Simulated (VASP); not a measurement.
# Ti2Tl (Fm-3m) in VASP: a series of runs

The runs below take Ti2Tl through single point, with PBE.

Everything below comes from runs of VASP 6.6.1. Logs are shortened: lines on timing, memory, paths and dates and some standing lists are left out, and cuts for length are marked.

## Step 1: The cell of the first run

Symmetry: Fm-3m, No. 225, cubic system. The conventional cell has a = 6.473 Å, b = 6.473 Å, c = 6.473 Å, α = 90.00°, β = 90.00°, γ = 90.00°. Ti (site symmetry -43m) has 4 Tl at 2.80 Å and 6 Ti at 3.24 Å within 3.7 Å. Tl (site symmetry m-3m) has 8 Ti at 2.80 Å within 3.7 Å.

The cell was generated, and may not be a known phase.

## Step 2: Single point, PBE

INCAR

```
SYSTEM = Ti2Tl
  PREC = Accurate
  ENCUT = 500
  EDIFF = 1E-6
  ISMEAR = 0
  SIGMA = 0.1
  LREAL = .False.
  LASPH = .True.
  NELM = 120
  ALGO = Normal
  ISIF = 2
  LWAVE = .False.
  LCHARG = .False.
  GGA = PE
  NBANDS = 26
  GGA_COMPAT = .False.
```

KPOINTS

```
Automatic mesh
0
Gamma
  6 6 6
  0 0 0
```

POSCAR

```
Ti2Tl
1.0
    0.0000000000      3.2365167036      3.2365167036
    3.2365167036      0.0000000000      3.2365167036
    3.2365167036      3.2365167036      0.0000000000
Ti Tl
2 1
Direct
    0.2500000000      0.2500000000      0.2500000000
    0.7500000000      0.7500000000      0.7500000000
    0.0000000000      0.0000000000      0.0000000000
```

Potentials or basis: VASP PAW PBE potentials, release 64 (Ti_sv, Tl_d).

Command:

```
$ cat potpaw_PBE.64/Ti_sv/POTCAR potpaw_PBE.64/Tl_d/POTCAR > POTCAR
$ mpirun -np 1 vasp_std > vasp.out
```

OUTCAR:

```text
SYSTEM = Ti2Tl
   PREC = Accurate
   ENCUT = 500
   EDIFF = 1E-6
   ISMEAR = 0
   LREAL = .False.
   LASPH = .True.
   NELM = 120
   ISIF = 2
   GGA = PE

 ion  position               nearest neighbor table
   1  0.250  0.250  0.250-   3 2.80   3 2.80   3 2.80   3 2.80
   2  0.750  0.750  0.750-   3 2.80   3 2.80   3 2.80   3 2.80
   3  0.000  0.000  0.000-   2 2.80   2 2.80   1 2.80   2 2.80   1 2.80   1 2.80   2 2.80   1 2.80

  LATTYP: Found a face centered cubic cell.
 ALAT       =     6.4730334072

  Lattice vectors:

 A1 = (   0.0000000000,   3.2365167036,   3.2365167036)
 A2 = (   3.2365167036,   0.0000000000,   3.2365167036)
 A3 = (   3.2365167036,   3.2365167036,   0.0000000000)

Analysis of symmetry for initial positions (statically):
=====================================================================
 Subroutine PRICEL returns:
 Original cell was already a primitive cell.

 Routine SETGRP: Setting up the symmetry group for a
 face centered cubic supercell.

 Subroutine GETGRP returns: Found 48 space group operations
 (whereof 48 operations were pure point group operations)
 out of a pool of 48 trial point group operations.

The static configuration has the point symmetry O_h .

Analysis of symmetry for dynamics (positions and initial velocities):
=====================================================================
 Subroutine PRICEL returns:
 Original cell was already a primitive cell.

 Routine SETGRP: Setting up the symmetry group for a
 face centered cubic supercell.

 Subroutine GETGRP returns: Found 48 space group operations
 (whereof 48 operations were pure point group operations)
 out of a pool of 48 trial point group operations.

The dynamic configuration has the point symmetry O_h .

 Subroutine INISYM returns: Found 48 space group operations
 (whereof 48 operations are pure point group operations),
 and found     1 'primitive' translations

----------------------------------------------------------------------------------------

                                     Primitive cell

  volume of cell :      67.8053

  direct lattice vectors                    reciprocal lattice vectors
     0.000000000  3.236516704  3.236516704    -0.154487075  0.154487075  0.154487075
     3.236516704  0.000000000  3.236516704     0.154487075 -0.154487075  0.154487075
     3.236516704  3.236516704  0.000000000     0.154487075  0.154487075 -0.154487075

  length of vectors
     4.577125817  4.577125817  4.577125817     0.267579464  0.267579464  0.267579464

  position of ions in fractional coordinates (direct lattice)
     0.250000000  0.250000000  0.250000000
     0.750000000  0.750000000  0.750000000
     0.000000000  0.000000000  0.000000000

  ion indices of the primitive-cell ions
   primitive index   ion index
                 1           1
                 2           2
                 3           3

----------------------------------------------------------------------------------------

 KPOINTS: Automatic mesh

Automatic generation of k-mesh.
 Grid dimensions read from file:
 generate k-points for:    6    6    6

 Generating k-lattice:

  Cartesian coordinates                     Fractional coordinates (reciprocal lattice)
    -0.025747846  0.025747846  0.025747846     0.166666667  0.000000000  0.000000000
     0.025747846 -0.025747846  0.025747846     0.000000000  0.166666667  0.000000000
     0.025747846  0.025747846 -0.025747846     0.000000000  0.000000000  0.166666667

  Length of vectors
     0.044596577  0.044596577  0.044596577

  Shift w.r.t. Gamma in fractional coordinates (k-lattice)
     0.000000000  0.000000000  0.000000000

 Subroutine IBZKPT returns following result:
 ===========================================

 Found     16 irreducible k-points:

 Following reciprocal coordinates:
            Coordinates               Weight
  0.000000  0.000000  0.000000      1.000000
  0.166667  0.000000  0.000000      8.000000
  0.333333  0.000000  0.000000      8.000000
  0.500000  0.000000  0.000000      4.000000
  0.166667  0.166667  0.000000      6.000000
  0.333333  0.166667  0.000000     24.000000
[... 8 lines left out ...]
 -0.333333  0.333333  0.166667     24.000000
 -0.333333  0.500000  0.166667     12.000000
   k-points           NKPTS =     16   k-points in BZ     NKDIM =     16   number of bands    NBANDS=     26
   number of dos      NEDOS =    301   number of ions     NIONS =      3
   total plane-waves  NPLWV =  46656
   dimension x,y,z NGX =    36 NGY =   36 NGZ =   36
   dimension x,y,z NGXF=    72 NGYF=   72 NGZF=   72
   ions per type =               2   1
   NGX,Y,Z   is equivalent  to a cutoff of  13.08, 13.08, 13.08 a.u.
   NGXF,Y,Z  is equivalent  to a cutoff of  26.15, 26.15, 26.15 a.u.
 SYSTEM =  Ti2Tl
   PREC   = accura    normal or accurate (medium, high low for compatibility)
   ISTART =      0    job   : 0-new  1-cont  2-samecut
   ICHARG =      2    charge: 1-file 2-atom 10-const
   ISPIN  =      1    spin polarized calculation?
   LNONCOLLINEAR =      F non collinear calculations
   LSORBIT =      F    spin-orbit coupling
   LASPH  =      T    aspherical Exc in radial PAW
   ENCUT  =  500.0 eV  36.75 Ry    6.06 a.u.   8.35  8.35  8.35*2*pi/ulx,y,z
   NELM   =    120;   NELMIN=  2; NELMDL= -5     # of ELM steps
   EDIFF  = 0.1E-05   stopping-criterion for ELM
   LREAL  =      F    real-space projection
   EDIFFG = 0.1E-04   stopping-criterion for IOM
   NSW    =      0    number of steps for IOM
   IBRION =     -1    ionic relax: 0-MD 1-quasi-New 2-CG
   NFREE  =      0    steps in history (QN), initial steepest desc. (CG)
   ISIF   =      2    stress and relaxation
   ISYM   =      2    0-nonsym 1-usesym 2-fastsym
   POTIM  = 0.5000    time-step for ionic-motion
   TEBEG  =    0.0;   TEEND  =   0.0 temperature during run
   PSTRESS=    0.0 pullay stress
   NELECT =      37.0000    total number of electrons
   NUPDOWN=      -1.0000    fix difference up-down
   EMIN   =  10.00;   EMAX   =-10.00  energy-range for DOS
   EFERMI =   0.00;   METHOD = LEGACY
   ISMEAR =     0;   SIGMA  =   0.10  broadening in eV -4-tet -1-fermi 0-gaus
   EFERMI_NEDOS =   21; number of points for ismear=-14 and -15
   IALGO  =     38    algorithm
   IMIX   =      4    mixing-type and parameters
     AMIX     =   0.40;   BMIX     =  1.00
     AMIX_MAG =   1.60;   BMIX_MAG =  1.00
  volume/ion in A,a.u.               =      22.60       152.52
  Fermi-wavevector in a.u.,A,eV,Ry     =   1.337789  2.528054 24.350059  1.789679
  Thomas-Fermi vector in A             =   2.466310
   LORBIT       =      0    0 simple, 1 ext, 2 COOP (PROOUT), +10 PAW based schemes
   GGA     = PE    functional components
   LHFCALC =     F    Hartree Fock is set to
   AEXX    =    0.0000 exact exchange contribution
   IVDW    =     0    specifies the selected vdW correction
   LEPSILON=     F    determine dielectric tensor
   LRPA    =     F    only Hartree local field effects (RPA)
 non-spin polarized calculation
 Gauss-broadening in eV      SIGMA  =   0.10
  energy-cutoff  :      500.00
  volume of cell :       67.81
 maximum number of plane-waves:      1759
 NGX is ok and might be reduce to    36
   NGX = 17   NGY = 17   NGZ = 17

 number of electron      37.0000007 magnetization

 Free energy of the ion-electron system (eV)
  ---------------------------------------------------
  ext. energy  EPLUGINS =         0.00000000
  ---------------------------------------------------
  free energy    TOTEN  =       -16.20988627 eV

  energy without entropy =      -16.18366317  energy(sigma->0) =      -16.19677472

 E-fermi :   6.6761     XC(G=0): -10.5274

 val. band max:        6.6551472257   @ k =   0.5000   0.3333   0.1667
 cond. band min:       6.7356131237   @ k =  -0.3333   0.3333   0.0000
 fundamental gap:      0.0804658981
 Fermi energy:         6.6761239143

 k-point     1 :       0.0000    0.0000    0.0000
  band No.  band energies     occupation
      1     -50.5123      2.00000
      2     -50.4802      2.00000
      3     -26.8016      2.00000
      4     -26.8016      2.00000
      5     -26.8016      2.00000
      6     -26.6995      2.00000
[... 18 lines left out ...]
     25      10.2617      0.00000
     26      12.5511      0.00000

 k-point     2 :       0.1667    0.0000    0.0000
  band No.  band energies     occupation
      1     -50.5101      2.00000
      2     -50.4822      2.00000
      3     -26.7948      2.00000
      4     -26.7948      2.00000
      5     -26.7948      2.00000
      6     -26.7083      2.00000
[... 18 lines left out ...]
     25      10.2044      0.00000
     26      11.1299      0.00000

 k-point     3 :       0.3333    0.0000    0.0000
  band No.  band energies     occupation
      1     -50.5041      2.00000
      2     -50.4880      2.00000
      3     -26.7775      2.00000
      4     -26.7764      2.00000
      5     -26.7764      2.00000
      6     -26.7297      2.00000
[... 18 lines left out ...]
     25       8.6520      0.00000
     26      11.7831      0.00000

 k-point     4 :       0.5000    0.0000    0.0000
  band No.  band energies     occupation
      1     -50.4961      2.00000
      2     -50.4959      2.00000
      3     -26.7572      2.00000
      4     -26.7520      2.00000
      5     -26.7519      2.00000
      6     -26.7519      2.00000
[... 18 lines left out ...]
     25       8.0852      0.00000
     26      11.8321      0.00000

 k-point     5 :       0.1667    0.1667    0.0000
  band No.  band energies     occupation
      1     -50.5096      2.00000
      2     -50.4828      2.00000
      3     -26.8042      2.00000
      4     -26.8042      2.00000
      5     -26.7709      2.00000
      6     -26.7327      2.00000
[... 18 lines left out ...]
     25      10.6027      0.00000
     26      10.8977      0.00000

 k-point     6 :       0.3333    0.1667    0.0000
  band No.  band energies     occupation
      1     -50.5053      2.00000
      2     -50.4868      2.00000
      3     -26.8000      2.00000
      4     -26.7994      2.00000
      5     -26.7639      2.00000
      6     -26.7416      2.00000
[... 18 lines left out ...]
     25       9.2043      0.00000
     26      10.6461      0.00000

 k-point     7 :       0.5000    0.1667    0.0000
  band No.  band energies     occupation
      1     -50.4986      2.00000
      2     -50.4933      2.00000
      3     -26.7911      2.00000
      4     -26.7841      2.00000
      5     -26.7816      2.00000
      6     -26.7214      2.00000
[... 18 lines left out ...]
     25       8.2594      0.00000
     26      10.4746      0.00000

 k-point     8 :      -0.3333    0.1667    0.0000
  band No.  band energies     occupation
      1     -50.5006      2.00000
      2     -50.4914      2.00000
      3     -26.8061      2.00000
      4     -26.7602      2.00000
      5     -26.7554      2.00000
      6     -26.7467      2.00000
[... 18 lines left out ...]
     25       8.6202      0.00000
     26      10.2952      0.00000

 k-point     9 :      -0.1667    0.1667    0.0000
  band No.  band energies     occupation
      1     -50.5068      2.00000
      2     -50.4854      2.00000
      3     -26.8074      2.00000
      4     -26.7738      2.00000
      5     -26.7735      2.00000
      6     -26.7317      2.00000
[... 18 lines left out ...]
     25       9.8507      0.00000
     26      10.2394      0.00000

 k-point    10 :       0.3333    0.3333    0.0000
  band No.  band energies     occupation
      1     -50.5040      2.00000
      2     -50.4881      2.00000
      3     -26.8095      2.00000
      4     -26.8095      2.00000
      5     -26.7987      2.00000
      6     -26.7092      2.00000
[... 18 lines left out ...]
     25       9.1971      0.00000
     26       9.1971      0.00000

 k-point    11 :       0.5000    0.3333    0.0000
  band No.  band energies     occupation
      1     -50.5005      2.00000
      2     -50.4914      2.00000
      3     -26.8203      2.00000
      4     -26.8050      2.00000
      5     -26.8040      2.00000
      6     -26.6985      2.00000
[... 18 lines left out ...]
     25       8.4566      0.00000
     26       9.5573      0.00000

 k-point    12 :      -0.3333    0.3333    0.0000
  band No.  band energies     occupation
      1     -50.4960      2.00000
      2     -50.4959      2.00000
      3     -26.8224      2.00000
      4     -26.7879      2.00000
      5     -26.7842      2.00000
      6     -26.7182      2.00000
[... 18 lines left out ...]
     25       8.2621      0.00000
     26       9.6523      0.00000

 k-point    13 :       0.5000    0.5000    0.0000
  band No.  band energies     occupation
      1     -50.5012      2.00000
      2     -50.4907      2.00000
      3     -26.8313      2.00000
      4     -26.8122      2.00000
      5     -26.8122      2.00000
      6     -26.6904      2.00000
[... 18 lines left out ...]
     25       8.4953      0.00000
     26       9.0916      0.00000

 k-point    14 :       0.5000    0.3333    0.1667
  band No.  band energies     occupation
      1     -50.5013      2.00000
      2     -50.4907      2.00000
      3     -26.8139      2.00000
      4     -26.7944      2.00000
      5     -26.7792      2.00000
      6     -26.7239      2.00000
[... 18 lines left out ...]
     25       8.8478      0.00000
     26       9.6922      0.00000

 k-point    15 :      -0.3333    0.3333    0.1667
  band No.  band energies     occupation
      1     -50.4960      2.00000
      2     -50.4959      2.00000
      3     -26.8145      2.00000
      4     -26.8102      2.00000
      5     -26.7520      2.00000
      6     -26.7514      2.00000
[... 18 lines left out ...]
     25       8.2916      0.00000
     26       9.8057      0.00000

 k-point    16 :      -0.3333    0.5000    0.1667
  band No.  band energies     occupation
      1     -50.4985      2.00000
      2     -50.4933      2.00000
      3     -26.8270      2.00000
      4     -26.8165      2.00000
      5     -26.7819      2.00000
      6     -26.7210      2.00000
[... 18 lines left out ...]
     25       8.4216      0.00000
     26       9.4328      0.00000

------------------------ aborting loop because EDIFF is reached ----------------------------------------

  FORCE on cell =-STRESS in cart. coord.  units (eV):
  Direction    XX          YY          ZZ          XY          YZ          ZX
  --------------------------------------------------------------------------------------
  -------------------------------------------------------------------------------------
  Total        0.0136159      0.0136159      0.0136159     -0.0000000     -0.0000000     -0.0000000
  in kB        0.3217302      0.3217302      0.3217302     -0.0000000     -0.0000000     -0.0000000
  external PRESSURE =       0.3217302 kB  Pullay stress =       0.0000000 kB

 VOLUME and BASIS-vectors are now :
 -----------------------------------------------------------------------------
  energy-cutoff  :      500.00
  volume of cell :       67.81
      direct lattice vectors                 reciprocal lattice vectors
     0.000000000  3.236516704  3.236516704    -0.154487075  0.154487075  0.154487075
     3.236516704  0.000000000  3.236516704     0.154487075 -0.154487075  0.154487075
     3.236516704  3.236516704  0.000000000     0.154487075  0.154487075 -0.154487075

 POSITION                                       TOTAL-FORCE (eV/Angst)
 -----------------------------------------------------------------------------------
      1.61826      1.61826      1.61826         0.000000      0.000000      0.000000
      4.85478      4.85478      4.85478        -0.000000     -0.000000     -0.000000
      0.00000      0.00000      0.00000         0.000000      0.000000      0.000000
 -----------------------------------------------------------------------------------
    total drift:                                0.000000      0.000000      0.000000

  FREE ENERGIE OF THE ION-ELECTRON SYSTEM (eV)
  ---------------------------------------------------
  free  energy   TOTEN  =       -16.2098862736 eV

  energy  without entropy=      -16.1836631727  energy(sigma->0) =      -16.19677472
```

Run time: 38 s. Hardware: 1 thread of Intel Xeon 8481C, shared host; peak memory 0.21 GiB.

Results:

```
Free energy            : -16.2099 eV
Pressure               : 0.0 GPa
Band gap on the k mesh : zero (an odd number of electrons rules out a gap without spin polarisation)
```

Levels at points of the mesh, in eV from the Fermi level:
```
           k point  band 17  band 18  band 19  band 20  band 21  band 22
(0.00, 0.00, 0.00)    -1.57    -0.44    -0.44     1.91     1.91     1.91
(0.50, 0.00, 0.00)    -1.00     0.37     0.37     0.70     0.76     0.76
(0.50, 0.50, 0.00)    -0.43    -0.34    -0.34    -0.15     1.24     1.24
```

Caveat: spin-orbit coupling is left out, which moves the levels of the heavy elements.

(Part 1 of 2 ends here.)

The gap in the log of VASP goes by the Fermi energy; the results here count the filled bands.